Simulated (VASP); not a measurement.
Si, 1 atom in the cell. The cell holds a slab with vacuum, 1 atom: a = 4.326 Å, b = 4.326 Å, c = 29.988 Å, α = 90.00°, β = 90.00°, γ = 90.00°. 

- Program: VASP 6.6.1
- Task: single point
- Functional: PBE
- Potentials or basis: VASP PAW PBE potentials, release 64 (Si)
- Cutoff: 400 eV
- k mesh: 6 × 6 × 1
- Occupations: gaussian, width 0.05 eV
- Spin: collinear spin
- Starting moments: [2.0] μB
- Dipole correction: yes
- Further INCAR settings: ALGO = Normal; EDIFF = 1e-06; NBANDS = 12; NELMDL = -8

Potentials or basis: VASP PAW PBE potentials, release 64 (Si).

Launch:

```console
$ cat potpaw_PBE.64/Si/POTCAR > POTCAR
$ mpirun -np 1 vasp_std > vasp.out
```

Hardware: 1 thread of Intel(R) Xeon(R) Processor (Emerald Rapids), on a shared host.

Question: Estimate the wall time of this run.

Answer: Run time: 4.1 min on 1 thread of Intel(R) Xeon(R) Processor (Emerald Rapids), with other jobs on the host, peak memory 0.53 GiB. Counts: scf iterations 38, k points 10.
